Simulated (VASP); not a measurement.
# Cr (Im-3m) in VASP: single point with PBEsol

Aim: the single point of Cr with PBEsol.

Everything below comes from runs of VASP 6.6.1. Logs are shortened: lines on timing, memory, paths and dates and some standing lists are left out, and cuts for length are marked.

**1. The cell of the first run**

Symmetry: Im-3m, No. 229, cubic system. Conventional cell: a = 2.814 Å, b = 2.814 Å, c = 2.814 Å, α = 90.00°, β = 90.00°, γ = 90.00°. Cr (site symmetry m-3m) has 14 Cr at 2.44 to 2.81 Å within 3.2 Å.

**2. Single point, PBEsol**

INCAR reads:

```
SYSTEM = Cr
PREC = Accurate
ENCUT = 520
EDIFF = 1E-6
ISMEAR = 0
SIGMA = 0.1
LREAL = .False.
LASPH = .True.
NELM = 100
ALGO = Fast
ISIF = 2
LWAVE = .False.
LCHARG = .True.
GGA = PS
LELF = .True.
LVHAR = .True.
NBANDS = 12
ISYM = 0
```

KPOINTS reads:

```
Automatic mesh
0
Gamma
  15 15 17
  0 0 0
```

POSCAR reads:

```
Cr
1.0
    2.4371427744      0.0000000000      0.0000000000
   -0.8123809248      2.2977602433      0.0000000000
    0.8123809248      1.1488801217      1.9899187425
Cr
1
Direct
    0.0000000000      0.0000000000      0.0000000000
```

Potentials or basis: VASP PAW PBE potentials, release 64 (Cr_pv).

Run with:

```console
$ cat potpaw_PBE.64/Cr_pv/POTCAR > POTCAR
$ mpirun -np 1 vasp_std > vasp.out
```

OUTCAR:

```text
SYSTEM = Cr
   PREC = Accurate
   ENCUT = 520
   EDIFF = 1E-6
   ISMEAR = 0
   LREAL = .False.
   LASPH = .True.
   NELM = 100
   ISIF = 2
   GGA = PS
   ISYM = 0

 ion  position               nearest neighbor table
   1  0.000  0.000  0.000-

IMPORTANT INFORMATION: All symmetrisations will be switched off!
NOSYMM: (Re-)initialisation of all symmetry stuff for point group C_1.

----------------------------------------------------------------------------------------

                                     Primitive cell

  volume of cell :      11.1435

  direct lattice vectors                    reciprocal lattice vectors
     2.437142774  0.000000000  0.000000000     0.410316544  0.145068805 -0.251266541
    -0.812380925  2.297760243  0.000000000     0.000000000  0.435206416 -0.251266541
     0.812380925  1.148880122  1.989918743     0.000000000  0.000000000  0.502533083

  length of vectors
     2.437142774  2.437142774  2.437142774     0.502533083  0.502533083  0.502533083

  position of ions in fractional coordinates (direct lattice)
     0.000000000  0.000000000  0.000000000

  ion indices of the primitive-cell ions
   primitive index   ion index
                 1           1

----------------------------------------------------------------------------------------

 KPOINTS: Automatic mesh

Automatic generation of k-mesh.
 Grid dimensions read from file:
 generate k-points for:   15   15   17

 Generating k-lattice:

  Cartesian coordinates                     Fractional coordinates (reciprocal lattice)
     0.027354436  0.009671254 -0.016751103     0.066666667  0.000000000 -0.000000000
     0.000000000  0.029013761 -0.016751103     0.000000000  0.066666667  0.000000000
     0.000000000  0.000000000  0.029560770     0.000000000  0.000000000  0.058823529

  Length of vectors
     0.033502206  0.033502206  0.029560770

  Shift w.r.t. Gamma in fractional coordinates (k-lattice)
     0.000000000  0.000000000  0.000000000

 -----------------------------------------------------------------------------
|                                                                             |
|           W    W    AA    RRRRR   N    N  II  N    N   GGGG   !!!           |
|           W    W   A  A   R    R  NN   N  II  NN   N  G    G  !!!           |
|           W    W  A    A  R    R  N N  N  II  N N  N  G       !!!           |
|           W WW W  AAAAAA  RRRRR   N  N N  II  N  N N  G  GGG   !            |
|           WW  WW  A    A  R   R   N   NN  II  N   NN  G    G                |
|           W    W  A    A  R    R  N    N  II  N    N   GGGG   !!!           |
|                                                                             |
|     Your reciprocal lattice and k-lattice belong to different lattice       |
|     classes:                                                                |
|                                                                             |
|        The reciprocal lattice is face-centered cubic,                       |
|        whereas your k-lattice is base-centered monoclinic.                  |
|                                                                             |
|     Results are often still useful ...                                      |
|                                                                             |
 -----------------------------------------------------------------------------

 WARNING: IBZKPT: internal override: KBLOWUP is changed to .FALSE.
      ... skipping the blow-up phase ...

 Subroutine IBZKPT returns following result:
 ===========================================

 Found   1913 irreducible k-points:

 Following reciprocal coordinates:
            Coordinates               Weight
  0.000000  0.000000  0.000000      1.000000
  0.066667  0.000000  0.000000      2.000000
  0.133333  0.000000  0.000000      2.000000
  0.200000  0.000000  0.000000      2.000000
  0.266667  0.000000  0.000000      2.000000
  0.333333 -0.000000  0.000000      2.000000
[... 16 lines left out ...]
 -0.066667  0.066667  0.000000      2.000000
  0.000000  0.133333  0.000000      2.000000
 [... further k-points ...]
   k-points           NKPTS =   1913   k-points in BZ     NKDIM =   1913   number of bands    NBANDS=     12
   number of dos      NEDOS =    301   number of ions     NIONS =      1
   total plane-waves  NPLWV =   5832
   dimension x,y,z NGX =    18 NGY =   18 NGZ =   18
   dimension x,y,z NGXF=    36 NGYF=   36 NGZF=   36
   ions per type =               1
   NGX,Y,Z   is equivalent  to a cutoff of  12.28, 12.28, 12.28 a.u.
   NGXF,Y,Z  is equivalent  to a cutoff of  24.56, 24.56, 24.56 a.u.
 SYSTEM =  Cr
   PREC   = accura    normal or accurate (medium, high low for compatibility)
   ISTART =      0    job   : 0-new  1-cont  2-samecut
   ICHARG =      2    charge: 1-file 2-atom 10-const
   ISPIN  =      1    spin polarized calculation?
   LNONCOLLINEAR =      F non collinear calculations
   LSORBIT =      F    spin-orbit coupling
   LASPH  =      T    aspherical Exc in radial PAW
   ENCUT  =  520.0 eV  38.22 Ry    6.18 a.u.   4.53  4.53  4.53*2*pi/ulx,y,z
   NELM   =    100;   NELMIN=  2; NELMDL= -5     # of ELM steps
   EDIFF  = 0.1E-05   stopping-criterion for ELM
   LREAL  =      F    real-space projection
   EDIFFG = 0.1E-04   stopping-criterion for IOM
   NSW    =      0    number of steps for IOM
   IBRION =     -1    ionic relax: 0-MD 1-quasi-New 2-CG
   NFREE  =      0    steps in history (QN), initial steepest desc. (CG)
   ISIF   =      2    stress and relaxation
   ISYM   =      0    0-nonsym 1-usesym 2-fastsym
   POTIM  = 0.5000    time-step for ionic-motion
   TEBEG  =    0.0;   TEEND  =   0.0 temperature during run
   PSTRESS=    0.0 pullay stress
   NELECT =      12.0000    total number of electrons
   NUPDOWN=      -1.0000    fix difference up-down
   EMIN   =  10.00;   EMAX   =-10.00  energy-range for DOS
   EFERMI =   0.00;   METHOD = LEGACY
   ISMEAR =     0;   SIGMA  =   0.10  broadening in eV -4-tet -1-fermi 0-gaus
   EFERMI_NEDOS =   21; number of points for ismear=-14 and -15
   IALGO  =     68    algorithm
   IMIX   =      4    mixing-type and parameters
     AMIX     =   0.40;   BMIX     =  1.00
     AMIX_MAG =   1.60;   BMIX_MAG =  1.00
  volume/ion in A,a.u.               =      11.14        75.20
  Fermi-wavevector in a.u.,A,eV,Ry     =   1.678011  3.170982 38.310227  2.815722
  Thomas-Fermi vector in A             =   2.762176
   LORBIT       =      0    0 simple, 1 ext, 2 COOP (PROOUT), +10 PAW based schemes
   GGA     = PS    functional components
   LHFCALC =     F    Hartree Fock is set to
   AEXX    =    0.0000 exact exchange contribution
   IVDW    =     0    specifies the selected vdW correction
   LEPSILON=     F    determine dielectric tensor
   LRPA    =     F    only Hartree local field effects (RPA)
 non-spin polarized calculation
 RMM-DIIS sequential band-by-band and
 Gauss-broadening in eV      SIGMA  =   0.10
  energy-cutoff  :      520.00
  volume of cell :       11.14
 maximum number of plane-waves:       321
 NGX is ok and might be reduce to    18
   NGX =  9   NGY =  9   NGZ =  9

 number of electron      12.0000013 magnetization

 Free energy of the ion-electron system (eV)
  ---------------------------------------------------
  ext. energy  EPLUGINS =         0.00000000
  ---------------------------------------------------
  free energy    TOTEN  =       -10.24218442 eV

  energy without entropy =      -10.23824011  energy(sigma->0) =      -10.24021226

 E-fermi :  11.3690     XC(G=0): -14.0444

 val. band max:       11.3685610273   @ k =   0.2000  -0.0667   0.0588
 cond. band min:      11.3697656482   @ k =  -0.0667   0.2000   0.1176
 fundamental gap:      0.0012046209
 Fermi energy:        11.3690236050

 k-point     1 :       0.0000    0.0000    0.0000
  band No.  band energies     occupation
      1     -31.1762      2.00000
      2     -31.1725      2.00000
      3     -31.1700      2.00000
      4       3.3321      2.00000
      5      10.3945      2.00000
      6      10.3972      2.00000
      7      10.3999      2.00000
      8      12.5211      0.00000
      9      12.5215      0.00000
     10      18.4722      0.00000
     11      33.9088      0.00000
     12      33.9100      0.00000

 k-point     2 :       0.0667    0.0000    0.0000
  band No.  band energies     occupation
      1     -31.2197      2.00000
      2     -31.1877      2.00000
      3     -31.1733      2.00000
      4       3.5341      2.00000
      5      10.3165      2.00000
      6      10.3833      2.00000
      7      10.5372      2.00000
      8      12.4317      0.00000
      9      12.5271      0.00000
     10      18.4721      0.00000
     11      33.4880      0.00000
     12      33.8621      0.00000

 k-point     3 :       0.1333    0.0000    0.0000
  band No.  band energies     occupation
      1     -31.3518      2.00000
      2     -31.2277      2.00000
      3     -31.1745      2.00000
      4       4.1132      2.00000
      5      10.0954      2.00000
      6      10.3102      2.00000
      7      10.9428      2.00000
      8      12.2487      0.00000
      9      12.5476      0.00000
     10      18.4720      0.00000
     11      32.2705      0.00000
     12      33.5135      0.00000
[... 286 lines left out ...]
 k-point    23 :      -0.0667    0.0667    0.0000
  band No.  band energies     occupation
      1     -31.2173      2.00000
      2     -31.1870      2.00000
      3     -31.1763      2.00000
      4       3.5340      2.00000
      5      10.3145      2.00000
      6      10.3833      2.00000
      7      10.5394      2.00000
      8      12.4318      0.00000
      9      12.5268      0.00000
     10      18.4721      0.00000
     11      33.4893      0.00000
     12      33.8602      0.00000

 k-point    24 :       0.0000    0.1333    0.0000
  band No.  band energies     occupation
      1     -31.3518      2.00000
      2     -31.2277      2.00000
      3     -31.1745      2.00000
      4       4.1132      2.00000
      5      10.0954      2.00000
      6      10.3102      2.00000
      7      10.9428      2.00000
      8      12.2487      0.00000
      9      12.5476      0.00000
     10      18.4720      0.00000
     11      32.2705      0.00000
     12      33.5136      0.00000

 [... further k-points ...]
[... 5 lines left out ...]
  --------------------------------------------------------------------------------------
  -------------------------------------------------------------------------------------
  Total       -0.0082232     -0.0188060     -0.0449811     -0.0149676     -0.0014961     -0.0010575
  in kB       -1.1823056     -2.7038726     -6.4672527     -2.1520014     -0.2151077     -0.1520428
  external PRESSURE =      -3.4511436 kB  Pullay stress =       0.0000000 kB

 VOLUME and BASIS-vectors are now :
 -----------------------------------------------------------------------------
  energy-cutoff  :      520.00
  volume of cell :       11.14
      direct lattice vectors                 reciprocal lattice vectors
     2.437142774  0.000000000  0.000000000     0.410316544  0.145068805 -0.251266541
    -0.812380925  2.297760243  0.000000000     0.000000000  0.435206416 -0.251266541
     0.812380925  1.148880122  1.989918743     0.000000000  0.000000000  0.502533083

 POSITION                                       TOTAL-FORCE (eV/Angst)
 -----------------------------------------------------------------------------------
      0.00000      0.00000      0.00000        -0.000000     -0.000000     -0.000000
 -----------------------------------------------------------------------------------
    total drift:                               -0.000000     -0.000000     -0.000000

  FREE ENERGIE OF THE ION-ELECTRON SYSTEM (eV)
  ---------------------------------------------------
  free  energy   TOTEN  =       -10.2421844212 eV

  energy  without entropy=      -10.2382401062  energy(sigma->0) =      -10.24021226
```

Wall time 5.5 min (1 thread of Intel Xeon 8259CL, shared host); peak memory 0.35 GiB.

Results:

```yaml
Free_energy: -10.2422 eV
Pressure: -0.3 GPa
Band_gap_on_the_k_mesh: zero (bands 6 and 7 overlap by 3.43 eV)
```

Levels at points of the mesh, in eV from the Fermi level:
| k point | band 3 | band 4 | band 5 | band 6 | band 7 | band 8 | band 9 | band 10 |
| --- | --- | --- | --- | --- | --- | --- | --- | --- |
| (0.00, 0.00, 0.00) | -42.54 | -8.04 | -0.97 | -0.97 | -0.97 | 1.15 | 1.15 | 7.10 |

Caveat: the PAW data sets were made with another functional, which shifts forces and pressure a little; the run has no spin polarisation. Spin polarisation is off, so any magnetic state and its effect on volume and gap are missing.
